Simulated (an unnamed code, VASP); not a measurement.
## In3Se: VASP beside the unnamed code

Contents of INCAR:

```
SYSTEM = In3Se
PREC = Accurate ; ENCUT = 520
EDIFF = 1E-6 ; ISMEAR = 0
SIGMA = 0.15 ; LREAL = .FALSE.
LASPH = .TRUE. ; NELM = 100
ALGO = Normal ; ISIF = 2
LWAVE = .FALSE. ; LCHARG = .TRUE.
GGA = PS ; IVDW = 12
LELF = .TRUE. ; LVHAR = .TRUE.
NBANDS = 30
```

Contents of KPOINTS:

```
Automatic mesh
0
G
  10 10 10
  0 0 0
```

Contents of POSCAR:

```
In3Se
1.0
    4.4047708857      0.0000000000      0.0000000000
    0.0000000000      4.4047708857      0.0000000000
    0.0000000000      0.0000000000      4.6778666806
In Se
3 1
Direct
    0.0000000000      0.5000000000      0.5000000000
    0.5000000000      0.0000000000      0.5000000000
    0.5000000000      0.5000000000      0.0000000000
    0.0000000000      0.0000000000      0.0000000000
```

Input for the unnamed code:

```yaml
crystal:
  lattice:
    - [4.4047708857, 0.0, 0.0]
    - [0.0, 4.4047708857, 0.0]
    - [0.0, 0.0, 4.6778666806]
  atoms:
    - { symbol: In, position: [0.0, 0.5, 0.5] }
    - { symbol: In, position: [0.5, 0.0, 0.5] }
    - { symbol: In, position: [0.5, 0.5, 0.0] }
    - { symbol: Se, position: [0.0, 0.0, 0.0] }
basis:
  ecutwfc: 420
kpoints:
  mp_grid: { grid: [10, 10, 10] }
hamiltonian:
  xc: pbesol
  pseudopotentials: { kind: paw, paw: { folder: soft_1 } }
  dispersion: d3bj
scf:
  occupations: { method: gaussian, width: 0.15 }
output:
  forces: true
  stress: true
  eigenvalues: true
```

Alike in both runs: task single point; functional PBEsol; dispersion D3(BJ); k mesh 10 × 10 × 10; occupations gaussian, width 0.15 eV; no spin polarisation.

|  | VASP | unnamed code |
| --- | --- | --- |
| version | VASP 6.6.1 | unnamed code |
| potentials or method | VASP PAW PBE potentials, release 64 (In_d, Se) | scalar-relativistic, plane waves, PAW |
| plane-wave cutoff (eV) | 520 | 420 |
| valence electrons in the cell | 45 | 55 |

VASP gave:

| Quantity | Value |
| --- | --- |
| gap on the k mesh at the Fermi level (eV) | none |
| pressure (GPa) | 3.7 |
| traceless stress, the component that is largest in VASP (GPa) | -0.47 |

Problem. Which values does the unnamed code return?

Solution. gap on the k mesh at the Fermi level (eV): none; pressure (GPa): 3.6; traceless stress, the component that is largest in VASP (GPa): -0.47.

VASP's potentials were made for PBE, not for PBEsol, and the unnamed code warns of the same on its side. A gap of «none» marks a metal or a gap that the smearing closes. VASP's potentials hold 45 valence electrons a cell and the unnamed code's 55, so a difference there can come from the potentials and not from the codes.

Time and hardware:

- unnamed code: 5.2 s of wall time on 2 threads of an Intel Xeon 6975P-C (Granite Rapids), started by `dft run input.yaml --threads 2 --pin off --max-ram 4096MiB --backend cpu --events-out ev --progress --plain --runs-dir out`.

Each run was timed once on a shared host, so it is rough. A time includes anything else that the run computed. The unnamed code was a development build. These times show the scale of the cost.
